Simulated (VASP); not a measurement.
# Ga3CuTe (I4mm) in VASP: single point with PBE

Aim: the single point of Ga3CuTe with PBE.

Program: VASP 6.6.1. These are calculated values, not measurements. Logs are shortened: lines on timing, memory, paths and dates and some standing lists are left out, and cuts for length are marked.

## 1. The cell of the first run

Symmetry: I4mm, No. 107, tetragonal system. The conventional cell has a = 4.229 Å, b = 4.229 Å, c = 10.389 Å, α = 90.00°, β = 90.00°, γ = 90.00°. Within 4.3 Å of Te (site symmetry 4mm) lie 13 Ga at 3.22 to 4.01 Å and 5 Cu at 3.22 to 4.01 Å and 4 Te at 4.23 Å. Within 3.3 Å of Cu (site symmetry 4mm) lie 5 Ga at 2.37 to 2.54 Å and 4 Te at 3.22 Å. Ga (site symmetry 2mm) has 6 Ga at 2.54 to 2.99 Å and 2 Cu at 2.54 Å and 4 Te at 3.34 to 3.35 Å within 3.4 Å. Ga (site symmetry 4mm) has 1 Cu at 2.37 Å and 4 Ga at 2.54 Å and 4 Te at 3.22 Å within 3.3 Å.

## 2. Single point, PBE

POSCAR reads:

```
Ga3CuTe
1.0
    0.0000000000      4.2292170000      0.0000000000
    4.2292170000      0.0000000000      0.0000000000
    2.1146080000      2.1146080000     -5.1946690000
Te Cu Ga
1 1 3
Direct
    0.1365000000      0.1365000000      0.7270000000
    0.5221000000      0.5221000000      0.9558000000
    0.8858000000      0.3858000000      0.2284000000
    0.3858000000      0.8858000000      0.2284000000
    0.7504000000      0.7504000000      0.4992000000
```

INCAR.step1 reads:

```
SYSTEM = Ga3CuTe
  ALGO = Normal
  EDIFF = 1E-6
  ENCUT = 520
  GGA = PE
  ISIF = 2
  ISMEAR = -1
  LASPH = .True.
  LCHARG = .True.
  LMAXMIX = 4
  LREAL = .False.
  LWAVE = .False.
  NBANDS = 36
  NELM = 100
  PREC = Accurate
  SIGMA = 0.0137
```

KPOINTS.step1 reads:

```
k-points
0
Gamma
  9 9 9
  0 0 0
```

INCAR.step2 reads:

```
SYSTEM = Ga3CuTe
  ALGO = Normal
  EDIFF = 1E-6
  ENCUT = 520
  GGA = PE
  ICHARG = 11
  ISIF = 2
  ISMEAR = -5
  LASPH = .True.
  LCHARG = .False.
  LMAXMIX = 4
  LORBIT = 11
  LREAL = .False.
  LWAVE = .False.
  NBANDS = 36
  NEDOS = 1001
  NELM = 100
  PREC = Accurate
  SIGMA = 0.0137
```

KPOINTS.step2 reads:

```
k-points
0
Gamma
  14 14 14
  0 0 0
```

Potentials or basis: VASP PAW PBE potentials, release 64 (Te, Cu, Ga_d).

Started as:

```bash
$ cat potpaw_PBE.64/Te/POTCAR potpaw_PBE.64/Cu/POTCAR potpaw_PBE.64/Ga_d/POTCAR > POTCAR
$ cp INCAR.step1 INCAR
$ cp KPOINTS.step1 KPOINTS
$ mpirun -np 1 vasp_std > vasp.out
$ cp INCAR.step2 INCAR
$ cp KPOINTS.step2 KPOINTS
$ mpirun -np 1 vasp_std > vasp.out
```

OUTCAR:

```text
SYSTEM = Ga3CuTe
   EDIFF = 1E-6
   ENCUT = 520
   GGA = PE
   ICHARG = 11
   ISIF = 2
   ISMEAR = -5
   LASPH = .True.
   LORBIT = 11
   LREAL = .False.
   NELM = 100
   PREC = Accurate

 ion  position               nearest neighbor table
   1  0.136  0.136  0.727-   5 3.22   5 3.22   5 3.22   5 3.22   2 3.22   2 3.22   2 3.22   2 3.22

   2  0.522  0.522  0.956-   5 2.37   4 2.54   3 2.54   4 2.54   3 2.54   1 3.22   1 3.22   1 3.22
                             1 3.22
   3  0.886  0.386  0.228-   5 2.54   5 2.54   2 2.54   2 2.54
   4  0.386  0.886  0.228-   5 2.54   5 2.54   2 2.54   2 2.54
   5  0.750  0.750  0.499-   2 2.37   3 2.54   4 2.54   3 2.54   4 2.54   1 3.22   1 3.22   1 3.22
                             1 3.22

  LATTYP: Found a body centered tetragonal cell.
 ALAT       =     4.2292170000
 C/A-ratio  =     2.4565629997

  Lattice vectors:

 A1 = (  -2.1146080000,   2.1146090000,   5.1946690000)
 A2 = (   2.1146090000,  -2.1146080000,   5.1946690000)
 A3 = (   2.1146080000,   2.1146080000,  -5.1946690000)

Analysis of symmetry for initial positions (statically):
=====================================================================
 Subroutine PRICEL returns:
 Original cell was already a primitive cell.

 Routine SETGRP: Setting up the symmetry group for a
 body centered tetragonal supercell.

 Subroutine GETGRP returns: Found  8 space group operations
 (whereof  8 operations were pure point group operations)
 out of a pool of 16 trial point group operations.

The static configuration has the point symmetry C_4v.

Analysis of symmetry for dynamics (positions and initial velocities):
=====================================================================
 Subroutine PRICEL returns:
 Original cell was already a primitive cell.

 Routine SETGRP: Setting up the symmetry group for a
 body centered tetragonal supercell.

 Subroutine GETGRP returns: Found  8 space group operations
 (whereof  8 operations were pure point group operations)
 out of a pool of 16 trial point group operations.

The dynamic configuration has the point symmetry C_4v.

 Subroutine INISYM returns: Found  8 space group operations
 (whereof  8 operations are pure point group operations),
 and found     1 'primitive' translations

----------------------------------------------------------------------------------------

                                     Primitive cell

  volume of cell :      92.9133
[... 102 lines left out ...]
   NFREE  =      0    steps in history (QN), initial steepest desc. (CG)
   ISIF   =      2    stress and relaxation
   ISYM   =      2    0-nonsym 1-usesym 2-fastsym
   POTIM  = 0.5000    time-step for ionic-motion
   TEBEG  =    0.0;   TEEND  =   0.0 temperature during run
   PSTRESS=    0.0 pullay stress
   NELECT =      56.0000    total number of electrons
   NUPDOWN=      -1.0000    fix difference up-down
   EMIN   =  10.00;   EMAX   =-10.00  energy-range for DOS
   EFERMI =   0.00;   METHOD = LEGACY
   ISMEAR =    -5;   SIGMA  =   0.01  broadening in eV -4-tet -1-fermi 0-gaus
   EFERMI_NEDOS =   21; number of points for ismear=-14 and -15
   IALGO  =     38    algorithm
   IMIX   =      4    mixing-type and parameters
     AMIX     =   0.40;   BMIX     =  1.00
     AMIX_MAG =   1.60;   BMIX_MAG =  1.00
  volume/ion in A,a.u.               =      18.58       125.40
  Fermi-wavevector in a.u.,A,eV,Ry     =   1.382860  2.613227 26.018448  1.912302
  Thomas-Fermi vector in A             =   2.507512
   LORBIT       =     11    0 simple, 1 ext, 2 COOP (PROOUT), +10 PAW based schemes
   GGA     = PE    functional components
   LHFCALC =     F    Hartree Fock is set to
   AEXX    =    0.0000 exact exchange contribution
   IVDW    =     0    specifies the selected vdW correction
   LEPSILON=     F    determine dielectric tensor
   LRPA    =     F    only Hartree local field effects (RPA)
 non-spin polarized calculation
 Fermi weights with tetrahedron method with Bloechl corrections
  energy-cutoff  :      520.00
  volume of cell :       92.91
 maximum number of plane-waves:      2529

 number of electron      55.9999999 magnetization

 Free energy of the ion-electron system (eV)
  ---------------------------------------------------
  ext. energy  EPLUGINS =         0.00000000
  ---------------------------------------------------
  free energy    TOTEN  =       -14.88174989 eV

  energy without entropy =      -14.88174989  energy(sigma->0) =      -14.88174989

 E-fermi :   6.8372     XC(G=0): -11.1159

 val. band max:        6.8943759395   @ k =  -0.3571   0.0714   0.0000
 cond. band min:       6.7125964022   @ k =   0.0000   0.0000   0.1429
 fundamental gap:     -0.1817795373
 Fermi energy:         6.8372135153

 k-point     1 :       0.0000    0.0000    0.0000
  band No.  band energies     occupation
      1      -8.2642      2.00000
      2      -8.2642      2.00000
      3      -8.2604      2.00000
      4      -8.2595      2.00000
      5      -8.2088      2.00000
      6      -8.1033      2.00000
[... 925 lines left out ...]
     35      12.9286      0.00000
     36      13.7776      0.00000

 [... further k-points ...]
[... 5 lines left out ...]
  --------------------------------------------------------------------------------------
  -------------------------------------------------------------------------------------
  Total        2.5546767      2.5546767      6.6176501      0.0000000      0.0000006      0.0000006
  in kB       44.0523128     44.0523128    114.1133786      0.0000000      0.0000110      0.0000110
  external PRESSURE =      67.4060014 kB  Pullay stress =       0.0000000 kB

 VOLUME and BASIS-vectors are now :
 -----------------------------------------------------------------------------
  energy-cutoff  :      520.00
  volume of cell :       92.91
      direct lattice vectors                 reciprocal lattice vectors
     0.000000000  4.229217000  0.000000000     0.000000000  0.236450388  0.096252501
     4.229217000  0.000000000  0.000000000     0.236450388  0.000000000  0.096252501
     2.114608000  2.114608000 -5.194669000     0.000000000  0.000000000 -0.192505047

 POSITION                                       TOTAL-FORCE (eV/Angst)
 -----------------------------------------------------------------------------------
      2.11461      2.11461     -3.77652        -0.000000     -0.000000     -0.491212
      4.22922      4.22922     -4.96506         0.000000      0.000000      0.001180
      2.11461      4.22922     -1.18646         0.000000      0.000000      0.781119
      4.22922      2.11461     -1.18646         0.000000      0.000000      0.781119
      4.22922      4.22922     -2.59318        -0.000000     -0.000000     -1.072206
 -----------------------------------------------------------------------------------
    total drift:                               -0.000180     -0.000180     -0.006507

  FREE ENERGIE OF THE ION-ELECTRON SYSTEM (eV)
  ---------------------------------------------------
  free  energy   TOTEN  =       -14.8817498945 eV

  energy  without entropy=      -14.8817498945  energy(sigma->0) =      -14.88174989

 total charge

# of ion       s       p       d       tot
------------------------------------------
    1        1.425   1.817   0.044   3.286
    2        0.472   0.317   9.182   9.970
    3        1.020   0.613   9.980  11.612
    4        1.020   0.613   9.980  11.612
    5        1.005   0.729   9.982  11.716
--------------------------------------------------
tot          4.941   4.088  39.167  48.196
```

Run time: 9.9 min. Hardware: 1 thread of Intel Xeon 8481C, shared host; peak memory 0.79 GiB.

What came out:

```
Valence electrons inside the program's atomic spheres : Te 3.29; Cu 9.97; Ga 11.61, 11.72 (each value once)
```

Caveat: spin-orbit coupling is left out, which moves the levels of the heavy elements.
